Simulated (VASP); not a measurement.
# CdSiP2 (I-42d) in VASP: notebook, part 2 of 2

VASP 6.6.1.

## (3) Single point, PBE

INCAR

```
SYSTEM = CdSiP2
  PREC = Accurate
  ENCUT = 500
  EDIFF = 1E-6
  ISMEAR = -1
  SIGMA = 0.02
  LREAL = .False.
  LASPH = .True.
  NELM = 120
  ALGO = Normal
  ISIF = 2
  LWAVE = .False.
  LCHARG = .False.
  GGA = PE
  NBANDS = 36
  GGA_COMPAT = .False.
```

KPOINTS

```
regular mesh
0
Gamma
  6 6 6
  0 0 0
```

POSCAR

```
CdSiP2
1.0
   -2.8468453812      2.8468453812      5.2420756378
    2.8468453812     -2.8468453812      5.2420756378
    2.8468453812      2.8468453812     -5.2420756378
Cd P Si
2 4 2
Direct
    0.0000000000      0.0000000000      0.0000000000
    0.7500000000      0.2500000000      0.5000000000
    0.3750000000      0.4211589736      0.5461589736
    0.1711589736      0.6250000000      0.0461589736
    0.8750000000      0.8288410264      0.4538410264
    0.5788410264      0.1250000000     -0.0461589736
    0.5000000000      0.5000000000      0.0000000000
    0.2500000000      0.7500000000      0.5000000000
```

Potentials or basis: VASP PAW PBE potentials, release 64 (Cd, P, Si).

Launch:

```
cat potpaw_PBE.64/Cd/POTCAR potpaw_PBE.64/P/POTCAR potpaw_PBE.64/Si/POTCAR > POTCAR
mpirun -np 1 vasp_std > vasp.out
```

OUTCAR:

```text
SYSTEM = CdSiP2
   PREC = Accurate
   ENCUT = 500
   EDIFF = 1E-6
   ISMEAR = -1
   LREAL = .False.
   LASPH = .True.
   NELM = 120
   ISIF = 2
   GGA = PE

 ion  position               nearest neighbor table
   1  0.000  0.000  0.000-   5 2.57   4 2.57   6 2.57   3 2.57
   2  0.750  0.250  0.500-   6 2.57   3 2.57   5 2.57   4 2.57
   3  0.375  0.421  0.546-   7 2.26   8 2.26   2 2.57   1 2.57
   4  0.171  0.625  0.046-   7 2.26   8 2.26   1 2.57   2 2.57
   5  0.875  0.829  0.454-   7 2.26   8 2.26   1 2.57   2 2.57
   6  0.579  0.125  0.954-   7 2.26   8 2.26   2 2.57   1 2.57
   7  0.500  0.500  0.000-   3 2.26   4 2.26   5 2.26   6 2.26
[... 1150 lines left out ...]
  Total        1.7426705      1.7426705      1.7959954      0.0000000      0.0000000      0.0000000
  in kB       16.4298967     16.4298967     16.9326432      0.0000000      0.0000000      0.0000000
  external PRESSURE =      16.5974789 kB  Pullay stress =       0.0000000 kB

 VOLUME and BASIS-vectors are now :
 -----------------------------------------------------------------------------
  energy-cutoff  :      500.00
  volume of cell :      169.94
      direct lattice vectors                 reciprocal lattice vectors
    -2.846845381  2.846845381  5.242075638     0.000000000  0.175633002  0.095382065
     2.846845381 -2.846845381  5.242075638     0.175633002  0.000000000  0.095382065
     2.846845381  2.846845381 -5.242075638     0.175633002  0.175633002  0.000000000

 POSITION                                       TOTAL-FORCE (eV/Angst)
 -----------------------------------------------------------------------------------
      0.00000      0.00000      0.00000         0.000000      0.000000     -0.000000
     -0.00000      2.84685      2.62104        -0.000000      0.000000      0.000000
      1.68624      1.42342      1.31052        -0.020150      0.000000     -0.000000
      1.42342     -1.16061      3.93156        -0.000000     -0.020150     -0.000000
      1.16061      1.42342      6.55259         0.020150      0.000000     -0.000000
      1.42342      4.00745     -1.31052         0.000000      0.020150     -0.000000
      0.00000      0.00000      5.24208         0.000000      0.000000      0.000000
      2.84685     -0.00000      2.62104        -0.000000      0.000000     -0.000000
 -----------------------------------------------------------------------------------
    total drift:                               -0.000001     -0.000001     -0.000001

  FREE ENERGIE OF THE ION-ELECTRON SYSTEM (eV)
  ---------------------------------------------------
  free  energy   TOTEN  =       -35.5694126254 eV

  energy  without entropy=      -35.5694126254  energy(sigma->0) =      -35.56941263
```

OSZICAR:

```text
N       E                     dE             d eps       ncg     rms          rms(c)
DAV:   1     0.273219592947E+03    0.27322E+03   -0.23143E+04  2160   0.125E+03
DAV:   2    -0.197269080809E+02   -0.29295E+03   -0.28134E+03  2396   0.281E+02
DAV:   3    -0.369348512179E+02   -0.17208E+02   -0.17073E+02  2664   0.662E+01
DAV:   4    -0.371655098297E+02   -0.23066E+00   -0.23019E+00  2616   0.765E+00
DAV:   5    -0.371694749443E+02   -0.39651E-02   -0.39640E-02  2608   0.101E+00    0.125E+01
DAV:   6    -0.356959402818E+02    0.14735E+01   -0.27519E+00  2496   0.165E+01    0.914E+00
DAV:   7    -0.355769292332E+02    0.11901E+00   -0.15697E+00  2460   0.578E+00    0.396E+00
DAV:   8    -0.355699707702E+02    0.69585E-02   -0.17457E-01  2464   0.384E+00    0.112E+00
DAV:   9    -0.355697604199E+02    0.21035E-03   -0.22076E-02  2560   0.170E+00    0.214E-01
DAV:  10    -0.355692353641E+02    0.52506E-03   -0.25752E-03  2516   0.467E-01    0.105E-01
DAV:  11    -0.355694363048E+02   -0.20094E-03   -0.15281E-03  2552   0.257E-01    0.696E-02
DAV:  12    -0.355694081757E+02    0.28129E-04   -0.22384E-04  2388   0.132E-01    0.463E-02
DAV:  13    -0.355694191277E+02   -0.10952E-04   -0.19742E-05  2412   0.265E-02    0.190E-02
DAV:  14    -0.355694122174E+02    0.69103E-05   -0.23227E-05  2604   0.492E-02    0.331E-03
DAV:  15    -0.355694126254E+02   -0.40799E-06   -0.48530E-06  2296   0.998E-03
   1 F= -.35569413E+02 E0= -.35569413E+02  d E =-.293155E-10
```

stdout:

```text
POSCAR found type information on POSCAR CdP Si
 POSCAR found :  3 types and       8 ions
 scaLAPACK will be used
 LDA part: xc-table for (Slater+PW92), standard interpolation
 POSCAR, INCAR and KPOINTS ok, starting setup
 FFT: planning ... GRIDC
 FFT: planning ... GRID_SOFT
 FFT: planning ... GRID
 WAVECAR not read
 entering main loop
```

Run time: 1.7 min. Hardware: 1 thread of Intel Xeon 6975P-C (Granite Rapids), shared host; peak memory 0.41 GiB.

Results:

```
Free energy            : -35.5694 eV
Pressure               : 1.7 GPa
Largest force          : 0.020 eV/Å
Band gap on the k mesh : 1.37 eV
```

Forces on the atoms (eV/Å):
```
Cd   0.000  0.000  0.000
Cd   0.000  0.000  0.000
P   -0.020  0.000  0.000
P    0.000 -0.020  0.000
P    0.020  0.000  0.000
P    0.000  0.020  0.000
Si   0.000  0.000  0.000
Si   0.000  0.000  0.000
```

Levels at points of the mesh, in eV from the valence-band top:
| k point | band 22 | band 23 | band 24 | band 25 | band 26 | band 27 | band 28 | band 29 | band 30 | band 31 |
| --- | --- | --- | --- | --- | --- | --- | --- | --- | --- | --- |
| (0.00, 0.00, 0.00) | -1.93 | -1.93 | -0.27 | -0.27 | 0.00 | 1.37 | 1.95 | 1.98 | 3.33 | 3.33 |
| (0.50, 0.00, 0.00) | -2.62 | -1.76 | -1.56 | -0.88 | -0.51 | 2.47 | 2.80 | 2.97 | 4.02 | 4.33 |
| (0.50, 0.50, 0.00) | -1.79 | -0.89 | -0.89 | -0.44 | -0.44 | 1.89 | 1.89 | 2.98 | 2.98 | 3.76 |
| (0.50, 0.50, 0.50) | -1.89 | -1.83 | -1.83 | -0.74 | -0.74 | 1.97 | 1.97 | 2.02 | 2.02 | 3.06 |

A k mesh can miss the band edges.

## (4) Single point, PBE

This run uses another cell than the first one, of 21.67 Å³/atom.

INCAR

```
SYSTEM = CdSiP2
ALGO = Normal
EDIFF = 1E-6
ENCUT = 500
GGA = PE
GGA_COMPAT = .False.
ISIF = 2
ISMEAR = -1
LASPH = .True.
LCHARG = .False.
LREAL = .False.
LWAVE = .False.
NBANDS = 36
NELM = 120
PREC = Accurate
SIGMA = 0.02
```

KPOINTS

```
k-points
0
Gamma
  6 6 6
  0 0 0
```

POSCAR

```
CdSiP2
1.0
   -2.8616742800      2.8616742800      5.2917578836
    2.8616742800     -2.8616742800      5.2917578836
    2.8616742800      2.8616742800     -5.2917578836
Cd P Si
2 4 2
Direct
    0.0000000000      0.0000000000      0.0000000000
    0.7500000000      0.2500000000      0.5000000000
    0.3750000000      0.4205777737      0.5455777737
    0.1705777737      0.6250000000      0.0455777737
    0.8750000000      0.8294222263      0.4544222263
    0.5794222263      0.1250000000     -0.0455777737
    0.5000000000      0.5000000000      0.0000000000
    0.2500000000      0.7500000000      0.5000000000
```

Launch:

```
cat potpaw_PBE.64/Cd/POTCAR potpaw_PBE.64/P/POTCAR potpaw_PBE.64/Si/POTCAR > POTCAR
mpirun -np 1 vasp_std > vasp.out
```

Wall time 2.2 min (1 thread of Intel Xeon 6975P-C (Granite Rapids), shared host); peak memory 0.43 GiB.

It converged, with:

```yaml
Free_energy: -35.5878 eV
Pressure: 0.1 GPa
Largest_force: 0.042 eV/Å
Band_gap_on_the_k_mesh: 1.42 eV
```

Forces in eV/Å, atoms in the order of the input:
```
Cd   0.000  0.000  0.000
Cd   0.000  0.000  0.000
P    0.042  0.000  0.000
P    0.000  0.042  0.000
P   -0.042  0.000  0.000
P    0.000 -0.042  0.000
Si   0.000  0.000  0.000
Si   0.000  0.000  0.000
```

Levels at points of the mesh, in eV from the valence-band top:
| k point | band 23 | band 24 | band 25 | band 26 | band 27 | band 28 | band 29 | band 30 |
| --- | --- | --- | --- | --- | --- | --- | --- | --- |
| (0.00, 0.00, 0.00) | -1.87 | -0.25 | -0.25 | 0.00 | 1.42 | 1.79 | 2.01 | 3.30 |
| (0.50, 0.00, 0.00) | -1.74 | -1.52 | -0.87 | -0.49 | 2.46 | 2.72 | 2.96 | 3.98 |
| (0.50, 0.50, 0.00) | -0.87 | -0.87 | -0.42 | -0.42 | 1.83 | 1.83 | 2.96 | 2.96 |
| (0.50, 0.50, 0.50) | -1.82 | -1.82 | -0.71 | -0.71 | 1.98 | 1.98 | 2.03 | 2.03 |

## (5) Single point, r2SCAN

POSCAR

```
CdSiP2
1.0
   -2.8468453812      2.8468453812      5.2420756378
    2.8468453812     -2.8468453812      5.2420756378
    2.8468453812      2.8468453812     -5.2420756378
Cd P Si
2 4 2
Direct
    0.0000000000      0.0000000000      0.0000000000
    0.7500000000      0.2500000000      0.5000000000
    0.3750000000      0.4211589736      0.5461589736
    0.1711589736      0.6250000000      0.0461589736
    0.8750000000      0.8288410264      0.4538410264
    0.5788410264      0.1250000000     -0.0461589736
    0.5000000000      0.5000000000      0.0000000000
    0.2500000000      0.7500000000      0.5000000000
```

INCAR.step1

```
PREC = Accurate ; ENCUT = 550
ISMEAR = -1 ; SIGMA = 0.02
LREAL = F ; LASPH = T
NELM = 120 ; NBANDS = 36
GGA = PE ; ALGO = Normal
EDIFF = 1E-5 ; LWAVE = T
LCHARG = F ; GGA_COMPAT = F
```

INCAR.step2

```
PREC = Accurate ; ENCUT = 550
EDIFF = 1E-6 ; ISMEAR = -1
SIGMA = 0.02 ; LREAL = F
LASPH = T ; NELM = 120
ALGO = Normal ; ISIF = 2
LWAVE = F ; LCHARG = F
METAGGA = R2SCAN ; LMIXTAU = T
NBANDS = 36 ; ISTART = 1
GGA_COMPAT = F
```

KPOINTS

```
regular mesh
0
Gamma
  6 6 6
```

Launch:

```
cat potpaw_PBE.64/Cd/POTCAR potpaw_PBE.64/P/POTCAR potpaw_PBE.64/Si/POTCAR > POTCAR
cp INCAR.step1 INCAR
mpirun -np 1 vasp_std > vasp.out
cp INCAR.step2 INCAR
mpirun -np 1 vasp_std > vasp.out
```

It took 11 min on 1 thread of Intel Xeon 6975P-C (Granite Rapids), shared host; peak memory 0.52 GiB.

Results (log left out):

* Free energy: -95.9363 eV
* Pressure: -0.1 GPa
* Largest force: 0.057 eV/Å
* Band gap on the k mesh: 1.61 eV

Forces in eV/Å, atoms in the order of the input:
```
Cd   0.000  0.000  0.000
Cd   0.000  0.000  0.000
P    0.057  0.000  0.000
P    0.000  0.057  0.000
P   -0.057  0.000  0.000
P    0.000 -0.057  0.000
Si   0.000  0.000  0.000
Si   0.000  0.000  0.000
```

Levels at points of the mesh, in eV from the valence-band top:
```
           k point  band 22  band 23  band 24  band 25  band 26  band 27  band 28  band 29  band 30  band 31
(0.00, 0.00, 0.00)    -2.00    -2.00    -0.27    -0.27     0.00     1.61     2.27     2.46     3.66     3.66
(0.50, 0.00, 0.00)    -2.72    -1.80    -1.61    -0.89    -0.51     2.78     3.15     3.27     4.42     4.66
(0.50, 0.50, 0.00)    -1.86    -0.92    -0.92    -0.45    -0.45     2.25     2.25     3.32     3.32     4.08
(0.50, 0.50, 0.50)    -1.95    -1.86    -1.86    -0.77    -0.77     2.24     2.24     2.31     2.31     3.41
```

Caveat: the PAW data sets were made with another functional, which shifts forces and pressure a little. A k mesh can miss the band edges.

## (6) The runs side by side

| level | cell | k mesh | cutoff (eV) | smearing | gap on the mesh (eV) | pressure (GPa) | largest force (eV/Å) |
| --- | --- | --- | --- | --- | --- | --- | --- |
| PBE | a = 6.610 Å, angles 129.0, 129.0, 75.1°, 8 atoms | 4 × 4 × 4 | 500 | gaussian 0.01 eV | 1.37 | 1.6 | 0.02 |
| PBE | a = 6.610 Å, angles 129.0, 129.0, 75.1°, 8 atoms | 6 × 6 × 6 | 500 | fermi-dirac 0.02 eV | 1.37 | 1.7 | 0.02 |
| PBE | a = 6.662 Å, angles 129.1, 129.1, 74.8°, 8 atoms | 6 × 6 × 6 | 500 | fermi-dirac 0.02 eV | 1.42 | 0.1 | 0.04 |
| r2SCAN | a = 6.610 Å, angles 129.0, 129.0, 75.1°, 8 atoms | 6 × 6 × 6 | 550 | fermi-dirac 0.02 eV | 1.61 | -0.1 | 0.06 |

Alike in all rows: task single point; potentials or basis VASP PAW PBE potentials, release 64 (Cd, P, Si); no spin polarisation.

On the cell as given the gap runs from 1.37 eV (PBE) to 1.61 eV (r2SCAN); the meshes differ, which moves gaps too. The pressure there spans -0.1 GPa (r2SCAN) to 1.7 GPa (PBE); a positive pressure means that this level wants a larger cell, a negative one a smaller.

Caveats: the PAW data sets were made with another functional, which shifts forces and pressure a little (at least some runs).

Absolute energies hang on the potentials; compare differences alone.
